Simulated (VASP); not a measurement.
# TePdS in VASP: a series of runs

The runs below take TePdS through single point, relaxation of cell and atoms, with PBE, PBEsol.

Program: VASP 6.6.1. These are calculated values, not measurements. Logs are shortened: lines on timing, memory, paths and dates and some standing lists are left out, and cuts for length are marked.

### 1 The cell of the first run

The cell holds a slab with vacuum, 3 atoms: a = 4.013 Å, b = 4.013 Å, c = 30.655 Å, α = 90.00°, β = 90.00°, γ = 120.00°.

### 2 Single point, PBE

Input file INCAR:

```
  PREC = Accurate
  ENCUT = 520
  EDIFF = 1E-6
  ISMEAR = -1
  SIGMA = 0.02
  LREAL = False
  LASPH = True
  NELM = 80
  ALGO = Normal
  ISIF = 2
  LWAVE = False
  LCHARG = True
  LDIPOL = True
  IDIPOL = 3
  DIPOL = 0.5 0.5 0.294
  GGA = PE
  LELF = True
  LVHAR = True
  LVACPOTAV = True
  NBANDS = 18
```

Input file KPOINTS:

```
regular mesh
0
Gamma
  12 12 1
```

Input file POSCAR:

```
TePdS
1.0
    4.0131658382      0.0000000000      0.0000000000
   -2.0065829191      3.4755035654      0.0000000000
    0.0000000000      0.0000000000     30.6553102384
Pd S Te
1 1 1
Direct
    0.3333333333      0.6666666667      0.2945200841
    0.6666666667      0.3333333333      0.3333345635
    0.6666666667      0.3333333333      0.2529062969
```

Potentials or basis: VASP PAW PBE potentials, release 64 (Pd, S, Te).

Run with:

```
$ cat potpaw_PBE.64/Pd/POTCAR potpaw_PBE.64/S/POTCAR potpaw_PBE.64/Te/POTCAR > POTCAR
$ mpirun -np 1 vasp_std > vasp.out
```

OUTCAR:

```text
PREC = Accurate
   ENCUT = 520
   EDIFF = 1E-6
   ISMEAR = -1
   LREAL = False
   LASPH = True
   NELM = 80
   ISIF = 2
   GGA = PE

 ion  position               nearest neighbor table
   1  0.333  0.667  0.295-   2 2.60   2 2.60   2 2.60   3 2.64   3 2.64   3 2.64
   2  0.667  0.333  0.333-   3 2.47   1 2.60   1 2.60   1 2.60
   3  0.667  0.333  0.253-   2 2.47   1 2.64   1 2.64   1 2.64

  LATTYP: Found a hexagonal cell.
 ALAT       =     4.0131658382
 C/A-ratio  =     7.6386851365

  Lattice vectors:

 A1 = (   4.0131658382,   0.0000000000,   0.0000000000)
 A2 = (  -2.0065829191,   3.4755035654,   0.0000000000)
 A3 = (   0.0000000000,   0.0000000000,  30.6553102384)

Analysis of symmetry for initial positions (statically):
=====================================================================
 Subroutine PRICEL returns:
 Original cell was already a primitive cell.

 Routine SETGRP: Setting up the symmetry group for a
 hexagonal supercell.

 Subroutine GETGRP returns: Found  6 space group operations
 (whereof  6 operations were pure point group operations)
 out of a pool of 24 trial point group operations.

The static configuration has the point symmetry C_3v.

Analysis of symmetry for dynamics (positions and initial velocities):
=====================================================================
 Subroutine PRICEL returns:
 Original cell was already a primitive cell.

 Routine SETGRP: Setting up the symmetry group for a
 hexagonal supercell.

 Subroutine GETGRP returns: Found  6 space group operations
 (whereof  6 operations were pure point group operations)
 out of a pool of 24 trial point group operations.

The dynamic configuration has the point symmetry C_3v.

 Subroutine INISYM returns: Found  6 space group operations
 (whereof  6 operations are pure point group operations),
 and found     1 'primitive' translations

----------------------------------------------------------------------------------------

                                     Primitive cell

  volume of cell :     427.5733

  direct lattice vectors                    reciprocal lattice vectors
     4.013165838  0.000000000  0.000000000     0.249179835  0.143864045  0.000000000
    -2.006582919  3.475503565  0.000000000     0.000000000  0.287728089  0.000000000
     0.000000000  0.000000000 30.655310238     0.000000000  0.000000000  0.032620776

  length of vectors
[... 74 lines left out ...]
   LSORBIT =      F    spin-orbit coupling
   LASPH  =      T    aspherical Exc in radial PAW
   ENCUT  =  520.0 eV  38.22 Ry    6.18 a.u.   7.46  7.46 57.00*2*pi/ulx,y,z
   NELM   =     80;   NELMIN=  2; NELMDL= -5     # of ELM steps
   EDIFF  = 0.1E-05   stopping-criterion for ELM
   LREAL  =      F    real-space projection
   EDIFFG = 0.1E-04   stopping-criterion for IOM
   NSW    =      0    number of steps for IOM
   IBRION =     -1    ionic relax: 0-MD 1-quasi-New 2-CG
   NFREE  =      0    steps in history (QN), initial steepest desc. (CG)
   ISIF   =      2    stress and relaxation
   ISYM   =      2    0-nonsym 1-usesym 2-fastsym
   POTIM  = 0.5000    time-step for ionic-motion
   TEBEG  =    0.0;   TEEND  =   0.0 temperature during run
   PSTRESS=    0.0 pullay stress
   NELECT =      22.0000    total number of electrons
   NUPDOWN=      -1.0000    fix difference up-down
   EMIN   =  10.00;   EMAX   =-10.00  energy-range for DOS
   EFERMI =   0.00;   METHOD = LEGACY
   ISMEAR =    -1;   SIGMA  =   0.02  broadening in eV -4-tet -1-fermi 0-gaus
   EFERMI_NEDOS =   21; number of points for ismear=-14 and -15
   IALGO  =     38    algorithm
   IMIX   =      4    mixing-type and parameters
     AMIX     =   0.40;   BMIX     =  1.00
     AMIX_MAG =   1.60;   BMIX_MAG =  1.00
  volume/ion in A,a.u.               =     142.52       961.80
  Fermi-wavevector in a.u.,A,eV,Ry     =   0.608899  1.150653  5.044475  0.370758
  Thomas-Fermi vector in A             =   1.663898
   LORBIT       =      0    0 simple, 1 ext, 2 COOP (PROOUT), +10 PAW based schemes
   GGA     = PE    functional components
[... 5 lines left out ...]
 non-spin polarized calculation
  energy-cutoff  :      520.00
  volume of cell :      427.57
 maximum number of plane-waves:     11591
 NGX is ok and might be reduce to    30
   NGX = 15   NGY = 15   NGZ =113

 number of electron      22.0000005 magnetization

 dipolmoment           0.000000      0.000000      0.120563 electrons x Angstroem

 Free energy of the ion-electron system (eV)
  ---------------------------------------------------
  ext. energy  EPLUGINS =         0.00000000
  ---------------------------------------------------
  free energy    TOTEN  =       -12.46875419 eV

  energy without entropy =      -12.46864861  energy(sigma->0) =      -12.46870140

 E-fermi :  -2.1983     XC(G=0):  -2.0772

 val. band max:       -2.2918064480   @ k =   0.0000   0.0000   0.0000
 cond. band min:      -2.1095523031   @ k =   0.3333   0.3333   0.0000
 fundamental gap:      0.1822541449
 Fermi energy:        -2.1982682608

 k-point     1 :       0.0000    0.0000    0.0000
  band No.  band energies     occupation
      1     -16.9189      2.00000
      2     -13.8139      2.00000
      3      -7.9146      2.00000
      4      -7.3447      2.00000
      5      -7.3447      2.00000
      6      -6.1162      2.00000
[... 376 lines left out ...]
      5      -7.0278      2.00000
      6      -6.7988      2.00000
[... 10 lines left out ...]
     17       4.5166      0.00000
     18       4.7688      0.00000

------------------------ aborting loop because EDIFF is reached ----------------------------------------

  FORCE on cell =-STRESS in cart. coord.  units (eV):
  Direction    XX          YY          ZZ          XY          YZ          ZX
  --------------------------------------------------------------------------------------
  -------------------------------------------------------------------------------------
  Total       -0.0610875     -0.0610875     -0.1131859     -0.0000000      0.0000000      0.0000000
  in kB       -0.2289035     -0.2289035     -0.4241233     -0.0000000      0.0000000      0.0000000
  external PRESSURE =      -0.2939768 kB  Pullay stress =       0.0000000 kB

 VOLUME and BASIS-vectors are now :
 -----------------------------------------------------------------------------
  energy-cutoff  :      520.00
  volume of cell :      427.57
      direct lattice vectors                 reciprocal lattice vectors
     4.013165838  0.000000000  0.000000000     0.249179835  0.143864045  0.000000000
    -2.006582919  3.475503565  0.000000000     0.000000000  0.287728089  0.000000000
     0.000000000  0.000000000 30.655310238     0.000000000  0.000000000  0.032620776

 POSITION                                       TOTAL-FORCE (eV/Angst)
 -----------------------------------------------------------------------------------
     -0.00000      2.31700      9.02860        -0.000000      0.000000     -0.003222
      2.00658      1.15850     10.21847        -0.000000      0.000000     -0.039055
      2.00658      1.15850      7.75292         0.000000      0.000000      0.042277
 -----------------------------------------------------------------------------------
    total drift:                                0.000000     -0.000000     -0.000244

  FREE ENERGIE OF THE ION-ELECTRON SYSTEM (eV)
  ---------------------------------------------------
  free  energy   TOTEN  =       -12.4687541948 eV

  energy  without entropy=      -12.4686486097  energy(sigma->0) =      -12.46870140

 vacuum level on the upper side and lower side of the slab         2.537         0.973
```

OSZICAR:

```text
N       E                     dE             d eps       ncg     rms          rms(c)
DAV:   1     0.166713495871E+03    0.16671E+03   -0.64936E+03   684   0.833E+02
DAV:   2     0.709407595032E+01   -0.15962E+03   -0.15003E+03  1052   0.151E+02
DAV:   3    -0.124852632034E+02   -0.19579E+02   -0.19231E+02   828   0.641E+01
[... 15 lines left out ...]
DAV:  19    -0.124686911039E+02   -0.16045E-04   -0.81749E-07   658   0.459E-03    0.222E-03
DAV:  20    -0.124687399515E+02   -0.48848E-04   -0.29737E-06   632   0.426E-03    0.106E-03
DAV:  21    -0.124687448894E+02   -0.49379E-05   -0.12144E-07   678   0.134E-03    0.728E-04
DAV:  22    -0.124687532708E+02   -0.83814E-05   -0.37700E-07   656   0.149E-03    0.504E-04
DAV:  23    -0.124687541948E+02   -0.92404E-06   -0.18350E-08   718   0.682E-04
   1 F= -.12468754E+02 E0= -.12468701E+02  d E =-.105585E-03
```

It took 2.5 min on 1 thread of AMD EPYC 9R45 (Zen 5), shared host; peak memory 0.58 GiB.

Results:

| Item | Value |
| --- | --- |
| Free energy | -12.4688 eV |
| Largest force | 0.042 eV/Å |
| Band gap on the k mesh | 0.18 eV (least direct gap 0.47 eV) |

Forces on the atoms (eV/Å):
```
Pd   0.000  0.000 -0.003
S    0.000  0.000 -0.039
Te   0.000  0.000  0.042
```

Caveat: spin-orbit coupling is left out, which moves the levels of the heavy elements.

### 3 Relaxation of cell and atoms, PBEsol

Input file INCAR:

```
  ALGO = Normal
  DIPOL = 0.5 0.5 0.294
  EDIFF = 1E-7
  EDIFFG = -0.005
  ENCUT = 600
  GGA = PS
  IBRION = 2
  IDIPOL = 3
  ISIF = 3
  ISMEAR = -1
  LASPH = T
  LCHARG = F
  LDIPOL = T
  LREAL = F
  LWAVE = F
  NELM = 80
  NSW = 80
  PREC = Accurate
  SIGMA = 0.02
```

Input file KPOINTS:

```
k-points
0
Gamma
  6 6 1
```

POSCAR is that of step 2.

Potentials or basis: VASP PAW PBE potentials, release 64 (Pd, S, Te).

Run with:

```
$ cat potpaw_PBE.64/Pd/POTCAR potpaw_PBE.64/S/POTCAR potpaw_PBE.64/Te/POTCAR > POTCAR
$ mpirun -np 1 vasp_std > vasp.out
```

OUTCAR:

```text
EDIFF = 1E-7
   EDIFFG = -0.005
   ENCUT = 600
   GGA = PS
   IBRION = 2
   ISIF = 3
   ISMEAR = -1
   LASPH = T
   LREAL = F
   NELM = 80
   NSW = 80
   PREC = Accurate

 ion  position               nearest neighbor table
   1  0.333  0.667  0.295-   2 2.60   2 2.60   2 2.60   3 2.64   3 2.64   3 2.64
   2  0.667  0.333  0.333-   3 2.47   1 2.60   1 2.60   1 2.60
   3  0.667  0.333  0.253-   2 2.47   1 2.64   1 2.64   1 2.64

  LATTYP: Found a hexagonal cell.
 ALAT       =     4.0131658382
 C/A-ratio  =     7.6386851365

  Lattice vectors:

 A1 = (   4.0131658382,   0.0000000000,   0.0000000000)
 A2 = (  -2.0065829191,   3.4755035654,   0.0000000000)
 A3 = (   0.0000000000,   0.0000000000,  30.6553102384)

[... 372 lines left out ...]
      5      -7.5098      2.00000
      6      -6.2704      2.00000
      7      -6.2704      2.00000
      8      -4.3922      2.00000
      9      -2.3492      1.99966
     10      -2.3492      1.99966
     11      -2.3113      1.99775
     12      -1.3657      0.00000
     13      -1.3657      0.00000
     14       0.0410      0.00000
[... 97 lines left out ...]
      4      -7.6401      2.00000
      5      -7.0608      2.00000
      6      -6.9953      2.00000
      7      -5.7143      2.00000
      8      -5.6480      2.00000
      9      -5.1874      2.00000
     10      -4.8643      2.00000
     11      -4.1704      2.00000
     12      -2.0312      0.00146
     13      -0.3648      0.00000
     14       2.6017      0.00000
     15       2.7983      0.00000

------------------------ aborting loop because EDIFF is reached ----------------------------------------

 vacuum level on the upper side and lower side of the slab       (xc-potential included)         0.710        -0.795

  FORCE on cell =-STRESS in cart. coord.  units (eV):
  Direction    XX          YY          ZZ          XY          YZ          ZX
  --------------------------------------------------------------------------------------
  -------------------------------------------------------------------------------------
  Total       -0.0015705     -0.0015705     -0.0033714      0.0000000     -0.0000000      0.0000000
  in kB       -0.0061606     -0.0061606     -0.0132251      0.0000000     -0.0000000      0.0000000
  external PRESSURE =      -0.0085154 kB  Pullay stress =       0.0000000 kB
[... 18 lines left out ...]
  FREE ENERGIE OF THE ION-ELECTRON SYSTEM (eV)
  ---------------------------------------------------
  free  energy   TOTEN  =       -13.7871882675 eV

  energy  without entropy=      -13.7871615119  energy(sigma->0) =      -13.78717489

 reached required accuracy - stopping structural energy minimisation

 vacuum level on the upper side and lower side of the slab         2.581         1.048
```

OSZICAR:

```text
N       E                     dE             d eps       ncg     rms          rms(c)
DAV:   1     0.177113919633E+03    0.17711E+03   -0.67472E+03   210   0.110E+03
DAV:   2     0.900772273365E+01   -0.16811E+03   -0.16194E+03   350   0.171E+02
DAV:   3    -0.137820674722E+02   -0.22790E+02   -0.22649E+02   273   0.789E+01
[... 179 lines left out ...]
DAV:  12    -0.137871876954E+02   -0.86983E-06   -0.10049E-07   183   0.118E-03    0.128E-04
DAV:  13    -0.137871879321E+02   -0.23665E-06   -0.64662E-09   217   0.444E-04    0.174E-04
DAV:  14    -0.137871880706E+02   -0.13847E-06    0.61286E-10   196   0.306E-04    0.526E-05
DAV:  15    -0.137871882395E+02   -0.16898E-06   -0.33455E-09   168   0.196E-04    0.606E-05
DAV:  16    -0.137871882675E+02   -0.27994E-07    0.41519E-09   210   0.950E-05
  10 F= -.13787188E+02 E0= -.13787175E+02  d E =-.354246E-04
```

CONTCAR:

```text
TePdS
   1.00000000000000
     3.9248536850756945   -0.0000000000000000    0.0000000000000000
    -1.9624268425378473    3.3990229973367572   -0.0000000000000000
     0.0000000000000000   -0.0000000000000000   30.6159660423977655
  Pd              S               Te
     1     1     1
Direct
     0.3333333332999970    0.6666666667000030    0.2950208080269790
     0.6666666667000030    0.3333333332999970    0.3330724475580032
     0.6666666667000030    0.3333333332999970    0.2526676889150217

  0.00000000E+00  0.00000000E+00  0.00000000E+00
  0.00000000E+00  0.00000000E+00  0.00000000E+00
  0.00000000E+00  0.00000000E+00  0.00000000E+00
```

Wall time 7.7 min (1 thread of AMD EPYC 9R45 (Zen 5), shared host); peak memory 0.63 GiB.

What came out:

- Free energy: -13.7872 eV
- Relaxed cell: a = 3.925 Å, b = 3.925 Å, c = 30.616 Å, α = 90.00°, β = 90.00°, γ = 120.00°
- Space group after relaxing (to 0.1 Å): P3m1 (No. 156)
- Energy gained by relaxing: 12.6 meV/atom
- Ionic steps: 10
- Largest force after relaxing: 0.004 eV/Å
- Band gap on the k mesh: 0.28 eV (least direct gap 0.85 eV)

Forces on the atoms (eV/Å):
```
Pd   0.000  0.000 -0.003
S    0.000  0.000  0.004
Te   0.000  0.000 -0.001
```

The path:
| step | energy change (eV) | largest force (eV/Å) | pressure (GPa) | volume (Å³) |
| --- | --- | --- | --- | --- |
| 1 | 0.0000 | 0.4861 | -0.55 | 427.57 |
| 2 | 0.0197 | 1.3199 | 0.77 | 397.83 |
| 3 | -0.0297 | 0.2416 | -0.03 | 414.06 |
| 4 | -0.0363 | 0.1020 | -0.01 | 410.62 |
| 5 | -0.0372 | 0.0839 | 0.01 | 408.50 |
| 6 | -0.0372 | 0.0848 | 0.01 | 408.64 |
| 7 | -0.0376 | 0.0377 | -0.01 | 408.75 |
| 8 | -0.0377 | 0.0227 | -0.02 | 408.83 |
| 9 | -0.0376 | 0.0459 | 0.03 | 407.79 |
| 10 | -0.0377 | 0.0040 | 0.00 | 408.44 |

Final structure:
```
CELL_PARAMETERS angstrom
3.92485 0.00000 0.00000
-1.96243 3.39902 0.00000
0.00000 0.00000 30.61597
ATOMIC_POSITIONS crystal
Pd 0.33333 0.66667 0.29502
S 0.66667 0.33333 0.33307
Te 0.66667 0.33333 0.25267
```

Caveat: the relaxation moved the vacuum too, so the length across it says nothing of the material; the PAW data sets were made with another functional, which shifts forces and pressure a little; spin-orbit coupling is left out, which moves the levels of the heavy elements.
